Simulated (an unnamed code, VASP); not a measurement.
Two plane-wave programs on Ti

The input INCAR:

```
SYSTEM = Ti
  ALGO = Normal
  EDIFF = 1E-7
  EDIFFG = -0.01
  ENCUT = 600
  GGA = PE
  IBRION = 2
  ISIF = 3
  ISMEAR = 0
  LASPH = .TRUE.
  LCHARG = .FALSE.
  LREAL = .FALSE.
  LWAVE = .FALSE.
  NELM = 80
  NSW = 100
  PREC = Accurate
  SIGMA = 0.1
```

The input KPOINTS:

```
k-points
0
G
  22 22 22
  0 0 0
```

File POSCAR:

```
Ti
1.0
    2.6120080534      0.0000000000      0.0000000000
    0.0000000000      2.6120080534      0.0000000000
    0.0000000000      0.0000000000      2.6120080534
Ti
1
Direct
    0.0000000000      0.0000000000      0.0000000000
```

Input for the unnamed code:

```yaml
crystal:
  lattice:
    - [2.6120080534, 0.0, 0.0]
    - [0.0, 2.6120080534, 0.0]
    - [0.0, 0.0, 2.6120080534]
  atoms:
    - { symbol: Ti, position: [0.0, 0.0, 0.0] }
basis:
  ecutwfc: 420
kpoints:
  mp_grid: { grid: [22, 22, 22] }
hamiltonian:
  xc: pbe
scf:
  occupations: { method: gaussian, width: 0.1 }
output:
  forces: true
  stress: true
  eigenvalues: true
relax:
  adjacent_minimum: "off"
  f_tol: 0.01
  max_steps: 80
  cell: { stress_tol: 0.05 }
```

Alike in both runs: task relaxation of cell and atoms; functional PBE; k mesh 22 × 22 × 22; occupations gaussian, width 0.1 eV; no spin polarisation.

```csv
,VASP,unnamed code
version,VASP 6.6.1,unnamed code
potentials or method,"VASP PAW PBE potentials, release 64 (Ti_sv)","scalar-relativistic, plane waves, PAW"
plane-wave cutoff (eV),600,420
valence electrons in the cell,12,12
```

|  | VASP | unnamed code | unnamed code less VASP |
| --- | --- | --- | --- |
| gap on the k mesh at the Fermi level, each at its own relaxed structure (eV) | none | none | - |
| relaxed volume (Å³/atom) | 18.35 | 18.39 | +0.033 |
| relaxed length of the cell vector where the two differ most in proportion (Å) | 2.638 | 2.639 | +0.0016 |

A gap of «none» marks a metal or a gap that the smearing closes.
